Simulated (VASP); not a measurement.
Runs of VASP 6.6.1 on ZrS. The typed cell holds 2 atoms: a = 3.655 Å, b = 3.640 Å, c = 3.694 Å, α = 60.42°, β = 60.14°, γ = 59.95°. 

```csv
k mesh,gap on the mesh (eV),pressure (GPa),largest force (eV/Å)
2 × 2 × 2,none,(b),4.31
10 × 10 × 10,none,0.7,(a)
6 × 6 × 6,none,0.9,1.02
4 × 4 × 4,none,0.5,1.62
1 × 1 × 1,0.12,54.4,15.62
```

Alike in all rows: task single point; level PBEsol; potentials or basis VASP PAW PBE potentials, release 64 (Zr_sv, S); no spin polarisation; cell as given; cutoff (eV) 520; smearing gaussian 0.1 eV.

Task: Estimate the missing entries.

Result: (a) 1.17; (b) 1.3.

Caveats: some runs use coarse meshes; the PAW data sets were made with another functional, which shifts forces and pressure a little.

A k mesh can miss the band edges, and the runs leave out spin-orbit coupling on Zr.

A gap of «none» marks levels without a gap at the run's occupations.

Cost: 5 timed runs behind this (PBEsol single point; inputs of 2 atoms) needed 5 s to 3.6 min of wall time each (median 18 s), on one MPI rank of Intel Xeon 6975P-C. Launch command of the longest: `mpirun -np 1 vasp_std > vasp.out`. The hosts were shared with other jobs, which can slow a run.
